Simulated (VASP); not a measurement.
## AlNi (NiAs type): single point with PBE

Crystal: AlNi (NiAs type).

```xyz
4
Lattice="3.6160 0.0000 0.0000 -1.8080 3.1315 0.0000 0.0000 0.0000 5.0248" Properties=species:S:1:pos:R:3 pbc="T T T"
Ni    0.0000    0.0000    0.0000
Ni    0.0000    0.0000    2.5124
Al    0.0000    2.0877    1.2562
Al    1.8080    1.0438    3.7686
```

```yaml
Program: VASP 6.6.1
Task: single point
Functional: PBE
Potentials_or_basis: VASP PAW PBE potentials, release 64 (Ni, Al)
Cutoff: 520 eV
k_mesh: 11 × 11 × 7
Occupations: fermi-dirac, width 0.1 eV
Spin: no spin polarisation
Dipole_correction: no
Further_INCAR_settings: ALGO = Normal; EDIFF = 1e-07; NBANDS = 21
```

```yaml
Pressure: -0.1 GPa
Band_gap_on_the_k_mesh: zero (bands 13 and 14 overlap by 4.54 eV)
```

Stress tensor (GPa, compression positive):
```
-0.11  0.00  0.00
 0.00 -0.11  0.00
 0.00  0.00  0.06
```

Levels at points of the mesh, in eV from the Fermi level:
```tsv
k point	band 11	band 12	band 13	band 14	band 15	band 16
(0.00, 0.00, 0.00)	-0.99	-0.99	0.78	4.14	4.14	6.53
```

Run time: 51 s on 1 thread of AMD EPYC 9R45 96-Core Processor (Zen 5), with other jobs on the host, peak memory 0.19 GiB.

Spin polarisation is off, so any magnetic state and its effect on volume and gap are missing.
